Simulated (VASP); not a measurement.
A run of VASP 6.6.1 is set up as follows.

File INCAR:

```
PREC = Accurate
ENCUT = 520
EDIFF = 1E-6
ISMEAR = 1
SIGMA = 0.1
LREAL = F
LASPH = T
NELM = 100
ALGO = Normal
ISIF = 2
LWAVE = F
LCHARG = F
GGA = CA
NBANDS = 28
```

KPOINTS

```
Automatic mesh
0
Gamma
  6 6 9
```

POSCAR

```
In2Bi
1.0
    5.5364503094      0.0000000000      0.0000000000
   -2.7682251547      4.7947066147      0.0000000000
    0.0000000000      0.0000000000      3.2636913431
In Bi
2 1
Direct
    0.6666666667      0.3333333333      0.5000000000
    0.3333333333      0.6666666667      0.5000000000
    0.0000000000      0.0000000000      0.0000000000
```

Potentials or basis: VASP PAW LDA potentials, release 64 (In_d, Bi_d).

Command:

```bash
$ cat potpaw_LDA.64/In_d/POTCAR potpaw_LDA.64/Bi_d/POTCAR > POTCAR
$ mpirun -np 1 vasp_std > vasp.out
```

Estimate the band gap on the k mesh.

zero (an odd number of electrons rules out a gap without spin polarisation).

Predict the pressure.

-2.5 GPa.

Stress tensor (GPa, compression positive):
```
-3.17  0.00  0.00
 0.00 -3.17  0.00
 0.00  0.00 -1.25
```

Caveat: spin-orbit coupling is left out, which moves the levels of the heavy elements.

Cost: a run of the LDA single point behind this (3 atoms in its input) took 32 s of wall time on one MPI rank of Intel Xeon 6975P-C (Granite Rapids). The host was shared with other jobs, which can slow a run.
